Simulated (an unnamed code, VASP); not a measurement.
**Ir: VASP beside the unnamed code**

```
CELL_PARAMETERS angstrom
2.75138 0.00000 0.00000
-1.37569 2.38276 0.00000
0.00000 0.00000 4.81927
ATOMIC_POSITIONS crystal
Ir 0.66667 0.33333 0.75000
Ir 0.33333 0.66667 0.25000
```

Change from the starting cell: strain +0.000 along x and y, +0.080 along z, atoms carried along.

Alike in both runs: task single point; functional PBEsol; k mesh 18 × 18 × 12; occupations gaussian, width 0.15 eV; no spin polarisation.

|  | VASP | unnamed code |
| --- | --- | --- |
| version | VASP 6.6.1 | unnamed code |
| potentials or method | VASP PAW PBE potentials, release 64 (Ir) | scalar-relativistic, plane waves, PAW |
| plane-wave cutoff (eV) | 520 | 420 |
| valence electrons in the cell | 18 | 34 |

|  | VASP | unnamed code | unnamed code less VASP |
| --- | --- | --- | --- |
| gap on the k mesh at the Fermi level (eV) | none | none | - |
| pressure (GPa) | -30.1 | -30.6 | -0.43 |
| traceless stress, the component that is largest in VASP (GPa) | -11.92 | -11.89 | +0.030 |

VASP's potentials were made for PBE, not for PBEsol. A gap of «none» marks a metal or a gap that the smearing closes. Both programs put the cell under strong tension, so it lies far from rest at this level. VASP's potentials hold 18 valence electrons a cell and the unnamed code's 34, so a difference there can come from the potentials and not from the codes.

Spin-orbit coupling is off throughout. Noted on VASP's run: the cell as given lies far from equilibrium.

Cost of the runs:

|  | VASP | unnamed code |
| --- | --- | --- |
| wall time | not given | 7 s |
| run on | 1 core | 1 thread |
| processor | Intel Xeon Platinum 8259CL (Skylake/Cascade Lake) | Arm Neoverse V1 |
| launch command | `mpirun -np 1 vasp_std > vasp.out` | `dft run input.yaml --threads 1 --pin off --max-ram 2560MiB --backend cpu --events-out ev --progress --plain --runs-dir out` |

Each run was timed once on a host shared with other jobs, which can slow it. A run may also have computed things that aren't shown. The unnamed code was a development build.
